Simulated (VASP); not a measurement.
Here is a VASP 6.6.1 calculation.

INCAR

```
SYSTEM = BAs
PREC = Accurate
ENCUT = 500
EDIFF = 1E-8
ISMEAR = 0
SIGMA = 0.01
LREAL = .FALSE.
LASPH = .TRUE.
NELM = 120
ALGO = Normal
ISIF = 2
LWAVE = .FALSE.
LCHARG = .FALSE.
NBANDS = 11
IBRION = 8
NSW = 1
LEPSILON = .TRUE.
GGA_COMPAT = .FALSE.
```

KPOINTS

```
regular mesh
0
G
  10 10 10
  0 0 0
```

File POSCAR:

```
BAs
1.0
    0.0000000000      2.3503124395      2.3503124395
    2.3503124395      0.0000000000      2.3503124395
    2.3503124395      2.3503124395      0.0000000000
B As
1 1
Direct
    0.0000000000      0.0000000000      0.0000000000
    0.2500000000      0.2500000000      0.2500000000
```

Potentials or basis: VASP PAW LDA potentials, release 64 (B, As).

Command:

```console
$ cat potpaw_LDA.64/B/POTCAR potpaw_LDA.64/As/POTCAR > POTCAR
$ mpirun -np 1 vasp_std > vasp.out
```

(1) What does it give for the electronic dielectric tensor (diagonal)?

(2) What does it give for the Born charges (mean of the diagonal)?

(3) Predict the highest phonon frequency at Γ, LO-TO splitting left out.

Results:

(1) 9.66.

(2) B -0.64; As +0.64 e.

(3) 719 cm⁻¹.

Caveat: the cell stands under pressure or tension, which shifts response properties.

Time and hardware: the LDA phonon run behind this needed 3.3 min of wall time on one MPI rank of Intel Xeon 8481C. The host was shared with other jobs, which can slow a run.
